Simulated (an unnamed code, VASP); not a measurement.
**Ru: VASP beside the unnamed code**

```
Ru
1.0
     2.69590    0.00000    0.00000
    -1.34795    2.33472    0.00000
     0.00000    0.00000   27.43350
Ru
4
Direct
  0.33333 0.66667 0.21871
  0.66667 0.33333 0.29353
  0.33333 0.66667 0.37114
  0.66667 0.33333 0.44844
```

Alike in both runs: task single point; functional r2SCAN; dispersion rVV10; k mesh 18 × 18 × 1; occupations methfessel-paxton of order 1, width 0.1 eV; no spin polarisation.

|  | VASP | unnamed code |
| --- | --- | --- |
| version | VASP 6.6.1 | unnamed code |
| potentials or method | VASP PAW PBE potentials, release 64 (Ru_pv) | scalar-relativistic, plane waves, PAW |
| plane-wave cutoff (eV) | 440 | 500 |
| valence electrons in the cell | 56 | 64 |

VASP gave:

* gap on the k mesh at the Fermi level (eV): none
* rms of the force components (eV/Å): 0.216

Which values does the unnamed code return?

gap on the k mesh at the Fermi level (eV): none; rms of the force components (eV/Å): 0.225.

VASP's potentials were made for PBE, not for r2SCAN. Atom by atom the forces differ by 0.034 eV/Å (rms over components). A gap of «none» marks a metal or a gap that the smearing closes. VASP's potentials hold 56 valence electrons a cell and the unnamed code's 64, so a difference there can come from the potentials and not from the codes. The unnamed code's warnings: xc potential rough in thin density.

How long it took:

|  | VASP | unnamed code |
| --- | --- | --- |
| wall time | not given | 18 s |
| run on | 1 core | 4 threads |
| processor | virtual AMD Turin | Arm Neoverse V2 |
| launch command | `mpirun -np 1 vasp_std > vasp.out` | `dft run input.yaml --threads 4 --pin off --max-ram 10240MiB --backend cpu --events-out ev --progress --plain --runs-dir out` |

Each run was timed once on a shared host, so it is rough. A run may also have computed things that aren't shown. The unnamed code was a development build.
